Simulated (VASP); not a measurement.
# Sb (Pm-3m) in VASP: single point with r2SCAN

Aim: the single point of Sb with r2SCAN.

Program: VASP 6.6.1. These are calculated values, not measurements. Logs are shortened: lines on timing, memory, paths and dates and some standing lists are left out, and cuts for length are marked.

**1. The cell of the first run**

The structure is cubic, space group Pm-3m (No. 221). The conventional cell has a = 3.148 Å, b = 3.148 Å, c = 3.148 Å, α = 90.00°, β = 90.00°, γ = 90.00°. Within 4.1 Å of Sb (site symmetry m-3m) lie 6 Sb at 3.15 Å.

This isn't the form of Sb at room conditions, which is rhombohedral.

**2. Single point, r2SCAN**

The input, POSCAR:

```
Sb
1.0
    3.1480875925      0.0000000000      0.0000000000
    0.0000000000      3.1480875925      0.0000000000
    0.0000000000      0.0000000000      3.1480875925
Sb
1
Direct
    0.0000000000      0.0000000000      0.0000000000
```

The input, INCAR.step1:

```
PREC = Accurate
ENCUT = 550
ISMEAR = 1
SIGMA = 0.1
LREAL = F
LASPH = T
NELM = 120
NBANDS = 8
GGA = PE
ALGO = Normal
EDIFF = 1E-5
LWAVE = T
LCHARG = F
GGA_COMPAT = F
```

The input, INCAR.step2:

```
PREC = Accurate
ENCUT = 550
EDIFF = 1E-6
ISMEAR = 1
SIGMA = 0.1
LREAL = F
LASPH = T
NELM = 120
ALGO = Normal
ISIF = 2
LWAVE = F
LCHARG = T
METAGGA = R2SCAN
LMIXTAU = T
LELF = T
LVHAR = T
NBANDS = 8
ISTART = 1
GGA_COMPAT = F
```

The input, KPOINTS:

```
Automatic mesh
0
Gamma
  14 14 14
```

Potentials or basis: VASP PAW PBE potentials, release 64 (Sb).

On the command line:

```console
$ cat potpaw_PBE.64/Sb/POTCAR > POTCAR
$ cp INCAR.step1 INCAR
$ mpirun -np 1 vasp_std > vasp.out
$ cp INCAR.step2 INCAR
$ mpirun -np 1 vasp_std > vasp.out
```

OUTCAR:

```text
PREC = Accurate
   ENCUT = 550
   EDIFF = 1E-6
   ISMEAR = 1
   LREAL = F
   LASPH = T
   NELM = 120
   ISIF = 2
   METAGGA = R2SCAN
   ISTART = 1

 ion  position               nearest neighbor table
   1  0.000  0.000  0.000-

  LATTYP: Found a simple cubic cell.
 ALAT       =     3.1480875925

  Lattice vectors:

 A1 = (   3.1480875925,   0.0000000000,   0.0000000000)
 A2 = (   0.0000000000,   3.1480875925,   0.0000000000)
 A3 = (   0.0000000000,   0.0000000000,   3.1480875925)

Analysis of symmetry for initial positions (statically):
=====================================================================
 Subroutine PRICEL returns:
 Original cell was already a primitive cell.

 Routine SETGRP: Setting up the symmetry group for a
 simple cubic supercell.

 Subroutine GETGRP returns: Found 48 space group operations
 (whereof 48 operations were pure point group operations)
 out of a pool of 48 trial point group operations.

The static configuration has the point symmetry O_h .

Analysis of symmetry for dynamics (positions and initial velocities):
=====================================================================
 Subroutine PRICEL returns:
 Original cell was already a primitive cell.

 Routine SETGRP: Setting up the symmetry group for a
 simple cubic supercell.

 Subroutine GETGRP returns: Found 48 space group operations
 (whereof 48 operations were pure point group operations)
 out of a pool of 48 trial point group operations.

The dynamic configuration has the point symmetry O_h .

 Subroutine INISYM returns: Found 48 space group operations
 (whereof 48 operations are pure point group operations),
 and found     1 'primitive' translations

----------------------------------------------------------------------------------------

                                     Primitive cell

  volume of cell :      31.1990

  direct lattice vectors                    reciprocal lattice vectors
     3.148087593  0.000000000  0.000000000     0.317653169  0.000000000  0.000000000
     0.000000000  3.148087593  0.000000000     0.000000000  0.317653169  0.000000000
     0.000000000  0.000000000  3.148087593     0.000000000  0.000000000  0.317653169

  length of vectors
     3.148087593  3.148087593  3.148087593     0.317653169  0.317653169  0.317653169
[... 78 lines left out ...]
   NELM   =    120;   NELMIN=  2; NELMDL=  0     # of ELM steps
   EDIFF  = 0.1E-05   stopping-criterion for ELM
   LREAL  =      F    real-space projection
   EDIFFG = 0.1E-04   stopping-criterion for IOM
   NSW    =      0    number of steps for IOM
   IBRION =     -1    ionic relax: 0-MD 1-quasi-New 2-CG
   NFREE  =      0    steps in history (QN), initial steepest desc. (CG)
   ISIF   =      2    stress and relaxation
   ISYM   =      2    0-nonsym 1-usesym 2-fastsym
   POTIM  = 0.5000    time-step for ionic-motion
   TEBEG  =    0.0;   TEEND  =   0.0 temperature during run
   PSTRESS=    0.0 pullay stress
   NELECT =       5.0000    total number of electrons
   NUPDOWN=      -1.0000    fix difference up-down
   EMIN   =  10.00;   EMAX   =-10.00  energy-range for DOS
   EFERMI =   0.00;   METHOD = LEGACY
   ISMEAR =     1;   SIGMA  =   0.10  broadening in eV -4-tet -1-fermi 0-gaus
   EFERMI_NEDOS =   21; number of points for ismear=-14 and -15
   IALGO  =     38    algorithm
   IMIX   =      4    mixing-type and parameters
     AMIX     =   0.40;   BMIX     =  1.00
     AMIX_MAG =   1.60;   BMIX_MAG =  1.00
  volume/ion in A,a.u.               =      31.20       210.54
  Fermi-wavevector in a.u.,A,eV,Ry     =   0.889238  1.680416 10.758729  0.790744
  Thomas-Fermi vector in A             =   2.010772
   LORBIT       =      0    0 simple, 1 ext, 2 COOP (PROOUT), +10 PAW based schemes
   METAGGA = R2SCAN    functional components
   LHFCALC =     F    Hartree Fock is set to
   AEXX    =    0.0000 exact exchange contribution
   IVDW    =     0    specifies the selected vdW correction
   LEPSILON=     F    determine dielectric tensor
   LRPA    =     F    only Hartree local field effects (RPA)
 non-spin polarized calculation
 Methfessel and Paxton  Order N= 1 SIGMA  =   0.10
  energy-cutoff  :      550.00
  volume of cell :       31.20
 maximum number of plane-waves:       931
   NGX = 13   NGY = 13   NGZ = 13

 number of electron       5.0000001 magnetization

 Free energy of the ion-electron system (eV)
  ---------------------------------------------------
  ext. energy  EPLUGINS =         0.00000000
  ---------------------------------------------------
  free energy    TOTEN  =       -25.62632945 eV

  energy without entropy =      -25.62649220  energy(sigma->0) =      -25.62638370

 E-fermi :   6.4257     XC(G=0):  -9.9069

 val. band max:        6.4070022958   @ k =   0.5000   0.4286   0.3571
 cond. band min:       6.4347075653   @ k =   0.5000   0.2857   0.2143
 fundamental gap:      0.0277052695
 Fermi energy:         6.4256769965

 k-point     1 :       0.0000    0.0000    0.0000
  band No.  band energies     occupation
      1      -6.1224      2.00000
      2       9.8219      0.00000
      3       9.8219      0.00000
      4       9.8219      0.00000
      5      13.7110      0.00000
      6      13.7110      0.00000
      7      15.3446      0.00000
      8      24.6970      0.00000
[... 243 lines left out ...]
 k-point    24 :       0.3571    0.2143    0.0000
  band No.  band energies     occupation
      1      -3.7748      2.00000
      2       2.9697      2.00000
      3       6.9697     -0.00000
      4      11.9374      0.00000
      5      13.9973      0.00000
      6      16.4522      0.00000
      7      19.8087      0.00000
      8      20.1486      0.00000

 [... further k-points ...]

------------------------ aborting loop because EDIFF is reached ----------------------------------------

  FORCE on cell =-STRESS in cart. coord.  units (eV):
  Direction    XX          YY          ZZ          XY          YZ          ZX
  --------------------------------------------------------------------------------------
  -------------------------------------------------------------------------------------
  Total       -0.5888307     -0.5888307     -0.5888307      0.0000000     -0.0000000     -0.0000000
  in kB      -30.2385227    -30.2385227    -30.2385227      0.0000000     -0.0000000     -0.0000000
  external PRESSURE =     -30.2385227 kB  Pullay stress =       0.0000000 kB

 VOLUME and BASIS-vectors are now :
 -----------------------------------------------------------------------------
  energy-cutoff  :      550.00
  volume of cell :       31.20
      direct lattice vectors                 reciprocal lattice vectors
     3.148087593  0.000000000  0.000000000     0.317653169  0.000000000  0.000000000
     0.000000000  3.148087593  0.000000000     0.000000000  0.317653169  0.000000000
     0.000000000  0.000000000  3.148087593     0.000000000  0.000000000  0.317653169

 POSITION                                       TOTAL-FORCE (eV/Angst)
 -----------------------------------------------------------------------------------
      0.00000      0.00000      0.00000         0.000000      0.000000      0.000000
 -----------------------------------------------------------------------------------
    total drift:                                0.000000      0.000000      0.000000

  FREE ENERGIE OF THE ION-ELECTRON SYSTEM (eV)
  ---------------------------------------------------
  free  energy   TOTEN  =       -25.6263294516 eV

  energy  without entropy=      -25.6264922018  energy(sigma->0) =      -25.62638370
```

OUTCAR.step1:

```text
PREC = Accurate
   ENCUT = 550
   ISMEAR = 1
   LREAL = F
   LASPH = T
[... 479 lines left out ...]

 POSITION                                       TOTAL-FORCE (eV/Angst)
 -----------------------------------------------------------------------------------
      0.00000      0.00000      0.00000         0.000000      0.000000      0.000000
 -----------------------------------------------------------------------------------
    total drift:                                0.000000      0.000000      0.000000

  FREE ENERGIE OF THE ION-ELECTRON SYSTEM (eV)
  ---------------------------------------------------
  free  energy   TOTEN  =        -4.0879555706 eV

  energy  without entropy=       -4.0874483333  energy(sigma->0) =       -4.08778649
```

It took 44 s on 1 thread of Intel Xeon 8481C, shared host; peak memory 0.16 GiB.

Results:

- Free energy: -25.6263 eV
- Pressure: -3.0 GPa
- Band gap on the k mesh: zero (an odd number of electrons rules out a gap without spin polarisation)

Caveat: the cell stands under tension; the PAW data sets were made with another functional, which shifts forces and pressure a little; spin-orbit coupling is left out, which moves the levels of the heavy elements; an odd number of electrons without spin polarisation forces a metal; a magnetic or distorted state may lie lower.

The gap in the log of VASP goes by the Fermi energy; the results here count the filled bands.